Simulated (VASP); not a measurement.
# HfC (Fm-3m) in VASP: a series of runs, part 2 of 2

VASP 6.6.1. The steps go on from the part before.

### Step 4. Single point, PBE (11.83 Å³/atom)

This run uses another cell than the first one, of 11.83 Å³/atom.

INCAR

```
PREC = Accurate
ENCUT = 600
EDIFF = 1E-6
ISMEAR = 0
SIGMA = 0.1
LREAL = F
LASPH = T
NELM = 120
ALGO = Normal
ISIF = 2
LWAVE = F
LCHARG = F
GGA = PE
NBANDS = 14
GGA_COMPAT = F
```

KPOINTS

```
Automatic mesh
0
Gamma
  16 16 16
```

POSCAR

```
HfC
1.0
    0.0000000000      2.2784338934      2.2784338934
    2.2784338934      0.0000000000      2.2784338934
    2.2784338934      2.2784338934      0.0000000000
Hf C
1 1
Direct
    0.5000000000      0.5000000000      0.5000000000
    0.0000000000      0.0000000000      0.0000000000
```

Potentials or basis: VASP PAW PBE potentials, release 64 (Hf_pv, C).

On the command line:

```sh
$ cat potpaw_PBE.64/Hf_pv/POTCAR potpaw_PBE.64/C/POTCAR > POTCAR
$ mpirun -np 1 vasp_std > vasp.out
```

OUTCAR:

```text
PREC = Accurate
   ENCUT = 600
   EDIFF = 1E-6
   ISMEAR = 0
   LREAL = F
   LASPH = T
   NELM = 120
   ISIF = 2
   GGA = PE

 ion  position               nearest neighbor table
   1  0.500  0.500  0.500-   2 2.28   2 2.28   2 2.28   2 2.28   2 2.28   2 2.28
   2  0.000  0.000  0.000-   1 2.28   1 2.28   1 2.28   1 2.28   1 2.28   1 2.28

  LATTYP: Found a face centered cubic cell.
 ALAT       =     4.5568677868

  Lattice vectors:

 A1 = (   0.0000000000,   2.2784338934,   2.2784338934)
 A2 = (   2.2784338934,   0.0000000000,   2.2784338934)
 A3 = (   2.2784338934,   2.2784338934,   0.0000000000)

Analysis of symmetry for initial positions (statically):
=====================================================================
 Subroutine PRICEL returns:
 Original cell was already a primitive cell.

 Routine SETGRP: Setting up the symmetry group for a
 face centered cubic supercell.

 Subroutine GETGRP returns: Found 48 space group operations
 (whereof 48 operations were pure point group operations)
 out of a pool of 48 trial point group operations.

The static configuration has the point symmetry O_h .

Analysis of symmetry for dynamics (positions and initial velocities):
=====================================================================
 Subroutine PRICEL returns:
 Original cell was already a primitive cell.

 Routine SETGRP: Setting up the symmetry group for a
 face centered cubic supercell.

 Subroutine GETGRP returns: Found 48 space group operations
 (whereof 48 operations were pure point group operations)
 out of a pool of 48 trial point group operations.

The dynamic configuration has the point symmetry O_h .

 Subroutine INISYM returns: Found 48 space group operations
 (whereof 48 operations are pure point group operations),
 and found     1 'primitive' translations

----------------------------------------------------------------------------------------

                                     Primitive cell

  volume of cell :      23.6559

  direct lattice vectors                    reciprocal lattice vectors
[... 119 lines left out ...]
 Gauss-broadening in eV      SIGMA  =   0.10
  energy-cutoff  :      600.00
  volume of cell :       23.66
 maximum number of plane-waves:       817
 NGX is ok and might be reduce to    28

 number of electron      13.9999999 magnetization

 Free energy of the ion-electron system (eV)
  ---------------------------------------------------
  ext. energy  EPLUGINS =         0.00000000
  ---------------------------------------------------
  free energy    TOTEN  =       -20.97908272 eV

  energy without entropy =      -20.97687638  energy(sigma->0) =      -20.97797955

 E-fermi :   6.4058     XC(G=0): -12.5881

 val. band max:        6.4015426189   @ k =   0.1250   0.0625   0.0000
 cond. band min:       6.4179601039   @ k =   0.4375   0.3750   0.0000
 fundamental gap:      0.0164174850
 Fermi energy:         6.4058464587

 k-point     1 :       0.0000    0.0000    0.0000
  band No.  band energies     occupation
      1     -22.8451      2.00000
      2     -22.8451      2.00000
      3     -22.8451      2.00000
      4      -6.1875      2.00000
      5       7.4618      0.00000
      6       7.4618      0.00000
      7       7.4618      0.00000
      8       7.8359      0.00000
      9       7.8359      0.00000
     10       7.8359      0.00000
     11      10.0109      0.00000
     12      10.0109      0.00000
     13      13.9929      0.00000
     14      17.6075      0.00000
[... 377 lines left out ...]
      1     -22.9286      2.00000
      2     -22.8676      2.00000
      3     -22.8472      2.00000
      4      -5.9023      2.00000
      5       6.0139      2.00000
      6       6.3054      1.84472
      7       6.4287      0.74635
      8       8.0082      0.00000
      9       8.7042      0.00000
     10       8.7222      0.00000
     11      10.6550      0.00000
     12      11.5986      0.00000
     13      14.5742      0.00000
     14      18.3892      0.00000

 [... further k-points ...]

------------------------ aborting loop because EDIFF is reached ----------------------------------------

  FORCE on cell =-STRESS in cart. coord.  units (eV):
  Direction    XX          YY          ZZ          XY          YZ          ZX
  --------------------------------------------------------------------------------------
  -------------------------------------------------------------------------------------
  Total        2.3281862      2.3281862      2.3281862     -0.0000000     -0.0000000      0.0000000
  in kB      157.6844952    157.6844952    157.6844952     -0.0000000     -0.0000000      0.0000000
  external PRESSURE =     157.6844952 kB  Pullay stress =       0.0000000 kB

 VOLUME and BASIS-vectors are now :
 -----------------------------------------------------------------------------
  energy-cutoff  :      600.00
  volume of cell :       23.66
      direct lattice vectors                 reciprocal lattice vectors
     0.000000000  2.278433893  2.278433893    -0.219448983  0.219448983  0.219448983
     2.278433893  0.000000000  2.278433893     0.219448983 -0.219448983  0.219448983
     2.278433893  2.278433893  0.000000000     0.219448983  0.219448983 -0.219448983

 POSITION                                       TOTAL-FORCE (eV/Angst)
 -----------------------------------------------------------------------------------
      2.27843      2.27843      2.27843        -0.000000      0.000000     -0.000000
      0.00000      0.00000      0.00000         0.000000     -0.000000      0.000000
 -----------------------------------------------------------------------------------
    total drift:                                0.000000      0.000000      0.000000

  FREE ENERGIE OF THE ION-ELECTRON SYSTEM (eV)
  ---------------------------------------------------
  free  energy   TOTEN  =       -20.9790827169 eV

  energy  without entropy=      -20.9768763812  energy(sigma->0) =      -20.97797955
```

OSZICAR:

```text
N       E                     dE             d eps       ncg     rms          rms(c)
DAV:   1     0.276664691525E+02    0.27666E+02   -0.84831E+03  4060   0.111E+03
DAV:   2    -0.223934293076E+02   -0.50060E+02   -0.46934E+02  5282   0.220E+02
DAV:   3    -0.240896097973E+02   -0.16962E+01   -0.16881E+01  4960   0.285E+01
DAV:   4    -0.240967512658E+02   -0.71415E-02   -0.71410E-02  4710   0.226E+00
DAV:   5    -0.240967904284E+02   -0.39163E-04   -0.39162E-04  4976   0.153E-01    0.635E+01
DAV:   6    -0.210224434571E+02    0.30743E+01   -0.11528E+01  4504   0.183E+01    0.448E+01
DAV:   7    -0.209905302090E+02    0.31913E-01   -0.51977E-01  5140   0.511E+00    0.250E+01
DAV:   8    -0.209835581023E+02    0.69721E-02   -0.49958E-02  4948   0.178E+00    0.513E+00
DAV:   9    -0.209793637785E+02    0.41943E-02   -0.16881E-02  4648   0.730E-01    0.193E+00
DAV:  10    -0.209790851554E+02    0.27862E-03   -0.11794E-03  5140   0.257E-01    0.556E-02
DAV:  11    -0.209790829118E+02    0.22436E-05   -0.61985E-05  4678   0.689E-02    0.241E-02
DAV:  12    -0.209790827169E+02    0.19490E-06   -0.16979E-06  4894   0.117E-02
   1 F= -.20979083E+02 E0= -.20977980E+02  d E =-.220634E-02
```

stdout:

```text
POSCAR found type information on POSCAR HfC
 POSCAR found :  2 types and       2 ions
 scaLAPACK will be used
 LDA part: xc-table for (Slater+PW92), standard interpolation
 POSCAR, INCAR and KPOINTS ok, starting setup
 FFT: planning ... GRIDC
 FFT: planning ... GRID_SOFT
 FFT: planning ... GRID
 WAVECAR not read
 entering main loop
```

Run time: 49 s. Hardware: 1 thread of Intel Xeon 8481C, shared host; peak memory 0.21 GiB.

What came out:

* Free energy: -20.9791 eV
* Pressure: 15.8 GPa
* Band gap on the k mesh: zero (bands 7 and 8 overlap by 1.46 eV)

Caveat: the cell stands under pressure; spin-orbit coupling is left out, which moves the levels of the heavy elements.

### Step 5. Single point, PBE (13.34 Å³/atom)

This run uses another cell than the first one, of 13.34 Å³/atom.

INCAR

```
SYSTEM = HfC
ALGO = Normal ; EDIFF = 1E-6
ENCUT = 600 ; GGA = PE
GGA_COMPAT = .FALSE. ; ISIF = 2
ISMEAR = 0 ; LASPH = .TRUE.
LCHARG = .FALSE. ; LREAL = .FALSE.
LWAVE = .FALSE. ; NBANDS = 14
NELM = 120 ; PREC = Accurate
SIGMA = 0.1
```

KPOINTS

```
k-points
0
G
  16 16 16
  0 0 0
```

POSCAR

```
HfC
1.0
    0.0000000000      2.3715326219      2.3715326219
    2.3715326219      0.0000000000      2.3715326219
    2.3715326219      2.3715326219      0.0000000000
Hf C
1 1
Direct
    0.5000000000      0.5000000000      0.5000000000
    0.0000000000      0.0000000000      0.0000000000
```

On the command line:

```sh
$ cat potpaw_PBE.64/Hf_pv/POTCAR potpaw_PBE.64/C/POTCAR > POTCAR
$ mpirun -np 1 vasp_std > vasp.out
```

Run time: 73 s. Hardware: 1 thread of Intel Xeon (Emerald Rapids), shared host; peak memory 0.21 GiB.

Results (log left out):

```
Free energy            : -20.9799 eV
Pressure               : -13.1 GPa
Band gap on the k mesh : zero (bands 7 and 8 overlap by 1.37 eV)
```

Levels at points of the mesh, in eV from the Fermi level:
| k point | band 4 | band 5 | band 6 | band 7 | band 8 | band 9 | band 10 | band 11 |
| --- | --- | --- | --- | --- | --- | --- | --- | --- |
| (0.00, 0.00, 0.00) | -11.99 | 0.98 | 0.98 | 0.98 | 1.38 | 1.38 | 1.38 | 3.22 |
| (0.50, 0.00, 0.00) | -8.59 | -5.86 | -2.77 | -2.77 | 4.99 | 4.99 | 5.42 | 6.27 |
| (0.50, 0.50, 0.00) | -10.13 | -2.61 | -1.56 | -0.13 | -0.13 | 4.98 | 6.28 | 6.28 |

Caveat: the cell stands under tension; spin-orbit coupling is left out, which moves the levels of the heavy elements.

### Step 6. Relaxation of cell and atoms, PBE

This run uses another cell than the first one, of 12.73 Å³/atom.

INCAR

```
PREC = Accurate
ENCUT = 600
EDIFF = 1E-7
ISMEAR = 0
SIGMA = 0.1
LREAL = False
LASPH = True
NELM = 120
ALGO = Normal
ISIF = 3
LWAVE = False
LCHARG = False
GGA = PE
IBRION = 2
NSW = 50
EDIFFG = -0.003
GGA_COMPAT = False
NELMIN = 4
```

KPOINTS

```
regular mesh
0
Gamma
  16 16 16
```

POSCAR

```
HfC
1.0
    0.0000000000      2.3350497090      2.3350497090
    2.3350497090      0.0000000000      2.3350497090
    2.3350497090      2.3350497090      0.0000000000
Hf C
1 1
Direct
    0.5000000000      0.5000000000      0.5000000000
    0.0000000000      0.0000000000      0.0000000000
```

Potentials or basis: VASP PAW PBE potentials, release 64 (Hf_pv, C).

On the command line:

```sh
$ cat potpaw_PBE.64/Hf_pv/POTCAR potpaw_PBE.64/C/POTCAR > POTCAR
$ mpirun -np 1 vasp_std > vasp.out
```

It took 2.2 min on 1 thread of Intel Xeon 8481C, shared host; peak memory 0.21 GiB.

Results (log left out):

```
Free energy                           : -21.0474 eV
Relaxed volume                        : 12.54 Å³/atom
Relaxed cell                          : a = 3.286 Å, b = 3.286 Å, c = 3.286 Å, α = 60.00°, β = 60.00°, γ = 60.00°
Space group after relaxing (to 0.1 Å) : Fm-3m (No. 225)
Energy gained by relaxing             : 2.1 meV/atom
Ionic steps                           : 3
Pressure after relaxing               : 0.0 GPa
Band gap on the k mesh                : zero (bands 7 and 8 overlap by 1.42 eV)
```

The path:
```csv
step,energy change (eV),largest force (eV/Å),pressure (GPa),volume (Å³)
1,0.0000,0.0000,-3.51,25.46
2,0.0081,0.0000,6.44,24.45
3,-0.0043,0.0000,-0.04,25.08
```

Final structure:
```
Hf C
1.0
     0.00000    2.32336    2.32336
     2.32336    0.00000    2.32336
     2.32336    2.32336    0.00000
Hf C
1 1
Direct
  0.50000 0.50000 0.50000
  0.00000 0.00000 0.00000
```

Levels at points of the mesh, in eV from the Fermi level:
```
           k point  band 4  band 5  band 6  band 7  band 8  band 9  band 10  band 11
(0.00, 0.00, 0.00)  -12.30    1.02    1.02    1.02    1.42    1.42     1.42     3.42
(0.50, 0.00, 0.00)   -8.54   -6.13   -2.97   -2.97    5.35    5.35     5.82     6.58
(0.50, 0.50, 0.00)  -10.40   -2.56   -1.76   -0.07   -0.07    5.34     6.78     6.78
```

Caveat: spin-orbit coupling is left out, which moves the levels of the heavy elements.

### Step 7. Summary

| task | cell | gap on the mesh (eV) | pressure (GPa) |
| --- | --- | --- | --- |
| single point | a = 3.289 Å, angles 60.0°, 2 atoms | none | -0.8 |
| single point | a = 3.385 Å, angles 60.0°, 2 atoms | none | -17.9 |
| single point | a = 3.222 Å, angles 60.0°, 2 atoms | none | 15.8 |
| single point | a = 3.354 Å, angles 60.0°, 2 atoms | none | -13.1 |
| relaxation of cell and atoms | relaxed from a = 3.302 Å, angles 60.0°, 2 atoms | none | 0.0 |

Alike in all rows: level PBE; potentials or basis VASP PAW PBE potentials, release 64 (Hf_pv, C); no spin polarisation; k mesh 16 × 16 × 16; cutoff (eV) 600; smearing gaussian 0.1 eV.

Caveats: spin-orbit coupling is left out, which moves the levels of the heavy elements; the cell stands under tension (at least some runs); the cell stands under pressure (at least some runs).

Total energies depend on the potentials used, so only differences within one code and one set of settings carry meaning.

The gap in the log of VASP goes by the Fermi energy; the results here count the filled bands.